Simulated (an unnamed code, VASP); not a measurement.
Zr3SiO: VASP beside the unnamed code

Contents of INCAR:

```
PREC = Accurate ; ENCUT = 600
EDIFF = 1E-7 ; ISMEAR = 0
SIGMA = 0.1 ; LREAL = F
LASPH = T ; NELM = 60
ALGO = Normal ; ISIF = 3
LWAVE = F ; LCHARG = F
GGA = PE ; IBRION = 2
NSW = 90 ; EDIFFG = -0.04
```

Contents of KPOINTS:

```
regular mesh
0
Gamma
  6 6 4
```

POSCAR

```
Zr3SiO
1.0
    3.2771903500      0.0000000000      0.0000000000
    0.0000000000      3.2771903500      0.0000000000
    0.0000000000      0.0000000000      7.2872258800
Zr Si O
3 1 1
Direct
    0.0000000000      0.0000000000      0.0000000000
    0.0000000000      0.0000000000      0.3384904600
    0.0000000000      0.0000000000      0.6615095400
    0.5000000000      0.5000000000      0.5000000000
    0.5000000000      0.5000000000      0.0000000000
```

Input for the unnamed code:

```yaml
crystal:
  lattice:
    - [3.27719035, 0.0, 0.0]
    - [0.0, 3.27719035, 0.0]
    - [0.0, 0.0, 7.28722588]
  atoms:
    - { symbol: Zr, position: [0.0, 0.0, 0.0] }
    - { symbol: Zr, position: [0.0, 0.0, 0.33849046] }
    - { symbol: Zr, position: [0.0, 0.0, 0.66150954] }
    - { symbol: Si, position: [0.5, 0.5, 0.5] }
    - { symbol: O, position: [0.5, 0.5, 0.0] }
basis:
  ecutwfc: 420
kpoints:
  mp_grid: { grid: [6, 6, 4] }
hamiltonian:
  xc: pbe
scf:
  occupations: { method: gaussian, width: 0.1 }
  lower_state_search: "off"
output:
  forces: true
  stress: true
  eigenvalues: true
relax:
  adjacent_minimum: "off"
  f_tol: 0.04
  max_steps: 70
  cell: { stress_tol: 0.4 }
```

Alike in both runs: task relaxation of cell and atoms; functional PBE; k mesh 6 × 6 × 4; occupations gaussian, width 0.1 eV; no spin polarisation.

|  | VASP | unnamed code |
| --- | --- | --- |
| version | VASP 6.6.1 | unnamed code |
| potentials or method | VASP PAW PBE potentials, release 64 (Zr_sv, Si, O), cutoff 600 eV | scalar-relativistic, plane waves, PAW |
| valence electrons in the cell | 46 | 46 |

```csv
,VASP,unnamed code,unnamed code less VASP
"gap on the k mesh at the Fermi level, each at its own relaxed structure (eV)",none,none,-
relaxed volume (Å³/atom),18.69,19.07,+0.381
relaxed cell length with the largest relative difference (Å),9.934,10.159,+0.2249
```

A gap of «none» marks a metal or a gap that the smearing closes.

Noted on VASP's run: the volume moved by over 15 %.

Cost of the runs:

- unnamed code: 65 s of wall time on 1 thread of an Arm Neoverse V1, started by `dft run input.yaml --threads 1 --pin off --max-ram 2560MiB --backend cpu --events-out ev --progress --plain --runs-dir out`.

Each time is that of a single run on a shared host, so it is rough. The unnamed code's time covers its whole relaxation, of 14 steps. The unnamed code was a development build.
